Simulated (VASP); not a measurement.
# NaSr7Ti8O23 (a cell with a defect): single point with PBEsol

System: NaSr7Ti8O23 (a cell with a defect).

```
Sr Na Ti O
1.0
     7.78282    0.00000    0.00000
     0.00000    7.78282    0.00000
     0.00000    0.00000    7.78282
Sr Na Ti O
7 1 8 23
Direct
  0.98827 0.98852 0.99683
  0.98881 0.98892 0.49813
  0.98697 0.50477 0.99886
  0.98195 0.50179 0.49823
  0.50470 0.98718 0.99879
  0.50148 0.98216 0.49821
  0.50661 0.50666 0.00012
  0.51086 0.51124 0.49378
  0.25033 0.25075 0.26941
  0.24970 0.25006 0.73264
  0.24533 0.74290 0.24185
  0.24610 0.73954 0.74755
  0.74269 0.24552 0.24192
  0.73942 0.24626 0.74760
  0.74267 0.74286 0.25015
  0.74268 0.74285 0.74606
  0.26413 0.26585 0.50134
  0.25180 0.76369 0.00300
  0.24954 0.74562 0.50381
  0.76257 0.25260 0.00298
  0.74629 0.24922 0.50378
  0.75140 0.75122 0.00324
  0.75456 0.75534 0.50267
  0.00881 0.25224 0.24492
  0.01085 0.25390 0.76208
  0.00204 0.75057 0.25433
  0.00262 0.75210 0.75275
  0.49375 0.24885 0.21741
  0.49604 0.25123 0.78472
  0.50042 0.75339 0.25266
  0.50128 0.75464 0.75400
  0.25165 0.00906 0.24607
  0.25394 0.01107 0.76097
  0.24900 0.49407 0.21671
  0.25085 0.49633 0.78543
  0.75073 0.00226 0.25380
  0.75168 0.00286 0.75327
  0.75277 0.50064 0.25319
  0.75463 0.50149 0.75348
```

* Program: VASP 6.6.1
* Task: single point
* Functional: PBEsol
* Potentials or basis: VASP PAW PBE potentials, release 64 (Sr_sv, Na_pv, Ti_sv, O)
* Cutoff: 520 eV
* k mesh: 1 × 1 × 1, shifted
* Occupations: fermi-dirac, width 0.05 eV
* Spin: no spin polarisation

The largest force is 0.175 eV/Å.

Forces on the atoms (eV/Å):
```
Sr   0.029  0.029  0.032
Sr   0.031  0.032  0.008
Sr   0.015  0.002  0.004
Sr   0.026  0.015  0.006
Sr  -0.001  0.015  0.003
Sr   0.013  0.027  0.006
Sr   0.013  0.013 -0.022
Na  -0.002 -0.002  0.007
Ti   0.044  0.043 -0.062
Ti   0.082  0.076  0.078
Ti   0.092  0.017  0.082
Ti   0.096  0.085  0.051
Ti   0.021  0.093  0.080
Ti   0.080  0.094  0.049
Ti   0.086  0.082  0.090
Ti   0.100  0.103  0.100
O   -0.010 -0.006  0.010
O   -0.025 -0.004 -0.064
O   -0.029 -0.005 -0.048
O   -0.004 -0.027 -0.066
O   -0.006 -0.028 -0.045
O   -0.016 -0.015 -0.046
O   -0.029 -0.032 -0.069
O   -0.021 -0.027 -0.010
O   -0.079 -0.030 -0.017
O   -0.063 -0.023 -0.028
O   -0.063 -0.028 -0.025
O    0.006 -0.007  0.014
O   -0.056 -0.031  0.027
O   -0.059 -0.031 -0.011
O   -0.066 -0.023 -0.044
O   -0.027 -0.021 -0.011
O   -0.031 -0.079 -0.015
O   -0.009  0.005  0.016
O   -0.030 -0.055  0.026
O   -0.025 -0.061 -0.027
O   -0.027 -0.066 -0.025
O   -0.032 -0.058 -0.010
O   -0.023 -0.066 -0.043
```

Levels at points of the mesh, in eV from the Fermi level:
```csv
k point,band 153,band 154,band 155,band 156,band 157,band 158
"(0.25, 0.25, 0.25)",-1.39,-1.30,-1.24,1.38,1.48,1.52
```

It took 9 min on 1 thread of AMD EPYC 9R45 96-Core Processor (Zen 5), on a shared host, peak memory 0.6 GiB.

Caveat: the cell carries a net charge on a neutralising background, which shifts energy and pressure; the cell is charged against a uniform background, so pressure and absolute levels hang on convention; the PAW data sets were made with another functional, which shifts forces and pressure a little.
